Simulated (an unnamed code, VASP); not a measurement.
## One calculation of S, two programs

INCAR

```
SYSTEM = S
ALGO = Normal
EDIFF = 1E-7
ENCUT = 520
GGA = PS
ISIF = 2
ISMEAR = 0
LASPH = .True.
LCHARG = .False.
LREAL = .False.
LWAVE = .False.
NBANDS = 9
NELM = 80
PREC = Accurate
SIGMA = 0.15
```

KPOINTS

```
k-points
0
Gamma
  20 20 20
  0 0 0
```

File POSCAR:

```
S
1.0
    0.0000000000      2.0940678612      1.9943503440
    2.0940678612      0.0000000000      1.9943503440
    2.0940678612      2.0940678612      0.0000000000
S
1
Direct
    0.0000000000      0.0000000000      0.0000000000
```

Input for the unnamed code:

```yaml
crystal:
  lattice:
    - [0.0, 2.0940678612, 1.994350344]
    - [2.0940678612, 0.0, 1.994350344]
    - [2.0940678612, 2.0940678612, 0.0]
  atoms:
    - { symbol: S, position: [0.0, 0.0, 0.0] }
basis:
  ecutwfc: 420
kpoints:
  mp_grid: { grid: [20, 20, 20] }
hamiltonian:
  xc: pbesol
scf:
  occupations: { method: gaussian, width: 0.15 }
output:
  forces: true
  stress: true
  eigenvalues: true
```

Change from the starting cell: strain +0.050 along x and y, +0.000 along z, atoms carried along.

Alike in both runs: task single point; functional PBEsol; k mesh 20 × 20 × 20; occupations gaussian, width 0.15 eV; no spin polarisation.

|  | VASP | unnamed code |
| --- | --- | --- |
| version | VASP 6.6.1 | unnamed code |
| potentials or method | VASP PAW PBE potentials, release 64 (S) | scalar-relativistic, plane waves, PAW |
| plane-wave cutoff (eV) | 520 | 420 |
| valence electrons in the cell | 6 | 6 |

|  | VASP | unnamed code | unnamed code less VASP |
| --- | --- | --- | --- |
| gap on the k mesh at the Fermi level (eV) | none | none | - |
| pressure (GPa) | -10.9 | -10.9 | -0.04 |
| traceless stress, the component that is largest in VASP (GPa) | -2.31 | -2.31 | -0.006 |

VASP's potentials were made for PBE, not for PBEsol. A gap of «none» marks a metal or a gap that the smearing closes. The functional is the same, so the differences come from potentials, cutoffs and numerics.
